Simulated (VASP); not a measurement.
A run of VASP 6.6.1 is set up as follows.

Contents of INCAR:

```
SYSTEM = Zr3S2
PREC = Accurate
ENCUT = 500
EDIFF = 1E-6
ISMEAR = 0
SIGMA = 0.2
LREAL = .FALSE.
LASPH = .TRUE.
NELM = 120
ALGO = Normal
ISIF = 2
LWAVE = .FALSE.
LCHARG = .FALSE.
GGA = PE
NBANDS = 32
GGA_COMPAT = .FALSE.
```

KPOINTS

```
regular mesh
0
G
  4 4 4
  0 0 0
```

POSCAR

```
Zr3S2
1.0
    3.1459474089      1.8163135834      3.3742804398
   -3.1459474089      1.8163135834      3.3742804398
    0.0000000000     -3.6326271668      3.3742804398
Zr S
3 2
Direct
    0.7057106368      0.2090028815      0.7057106368
    0.7057106368      0.7057106368      0.2090028815
    0.2090028815      0.7057106368      0.7057106368
    0.7080948833      0.7080948833      0.7080948833
    0.3417961515      0.3417961515      0.3417961515
```

Potentials or basis: VASP PAW PBE potentials, release 64 (Zr_sv, S).

The run is started by

```bash
$ cat potpaw_PBE.64/Zr_sv/POTCAR potpaw_PBE.64/S/POTCAR > POTCAR
$ mpirun -np 1 vasp_std > vasp.out
```

Task: Predict the pressure.

Result: -0.4 GPa.

Task: Estimate the band gap on the k mesh.

Result: Zero (bands 24 and 25 overlap by 0.19 eV).

Task: What does it give for the largest force?

Result: 0.041 eV/Å.

Stress tensor (GPa, compression positive):
```
-0.62  0.00  0.00
 0.00 -0.62  0.00
 0.00  0.00  0.10
```

Time and hardware: the PBE single point behind this (5 atoms in its input) took 20 s on one MPI rank of Intel Xeon 8481C. The host was shared with other jobs.
